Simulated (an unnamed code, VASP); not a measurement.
**Bi2Te2O: VASP beside the unnamed code**

```
Bi Te O
1.0
    -3.10083    3.10083    4.10296
     3.10083   -3.10083    4.10296
     3.10083    3.10083   -4.10296
Bi Te O
2 2 1
Cartesian
  0.0000 0.0000 6.4720
  0.0000 0.0000 1.7340
  0.0000 0.0000 4.1030
  3.1008 0.0000 2.0515
  0.0000 0.0000 0.0000
```

Alike in both runs: task relaxation of cell and atoms; functional PBE; k mesh 4 × 4 × 4; occupations gaussian, width 0.1 eV; no spin polarisation.

|  | VASP | unnamed code |
| --- | --- | --- |
| version | VASP 6.6.1 | unnamed code |
| potentials or method | VASP PAW PBE potentials, release 64 (Bi_d, Te, O), cutoff 600 eV | scalar-relativistic, plane waves, PAW |
| valence electrons in the cell | 48 | 68 |

```tsv
	VASP	unnamed code	unnamed code less VASP
gap on the k mesh at the Fermi level, each at its own relaxed structure (eV)	none	none	-
relaxed volume (Å³/atom)	39.78	39.88	+0.103
relaxed cell length with the largest relative difference (Å)	6.783	6.790	+0.0077
```

A gap of «none» marks a metal or a gap that the smearing closes. VASP's potentials hold 48 valence electrons a cell and the unnamed code's 68, so a difference there can come from the potentials and not from the codes.

Neither program's run includes spin-orbit coupling. Noted on VASP's run: the volume moved by over 15 %.

Cost of the runs:

|  | VASP | unnamed code |
| --- | --- | --- |
| wall time | not given | 84 s |
| run on | 1 core | 1 thread |
| processor | AMD EPYC 7R13 (Zen 3) | Intel Xeon Platinum 8488C (Sapphire Rapids) |
| launch command | `mpirun -np 1 vasp_std > vasp.out` | `dft run input.yaml --threads 1 --pin off --max-ram 2560MiB --backend cpu --events-out ev --progress --plain --runs-dir out` |

Each run was timed once on a host shared with other jobs, which can slow it. The unnamed code's time covers its whole relaxation, of 12 steps. The unnamed code was a development build. These times show the scale of the cost.
